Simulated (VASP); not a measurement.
A run of VASP 6.6.1:

The input INCAR:

```
ALGO = Normal
EDIFF = 1E-6
EDIFFG = -0.01
ENCUT = 600
GGA = PE
IBRION = 2
ISIF = 3
ISMEAR = 0
LASPH = True
LCHARG = False
LREAL = False
LWAVE = False
NELM = 100
NSW = 100
PREC = Accurate
SIGMA = 0.02
```

The input KPOINTS:

```
k-points
0
Gamma
  8 8 4
```

The input POSCAR:

```
PbF2
1.0
    3.2906566910      0.0000000000      0.0000000000
    0.0000000000      3.2906566910      0.0000000000
    0.0000000000      0.0000000000      6.4924931941
Pb F
1 2
Direct
    0.5000000000      0.5000000000      0.0000000000
    0.0000000000      0.0000000000      0.1920451250
    0.0000000000      0.0000000000      0.8079548750
```

Potentials or basis: VASP PAW PBE potentials, release 64 (Pb_d, F).

Run with:

```bash
$ cat potpaw_PBE.64/Pb_d/POTCAR potpaw_PBE.64/F/POTCAR > POTCAR
$ mpirun -np 1 vasp_std > vasp.out
```

Hardware: 1 thread of Oxide Virtual Turin-like Processor, on a shared host.

Q: How long does it take, and how much memory?

A: Wall time 11 min on 1 thread of Oxide Virtual Turin-like Processor, with other jobs on the host, peak memory 0.22 GiB. Counts: scf iterations 132, k points 45, ion steps 19.
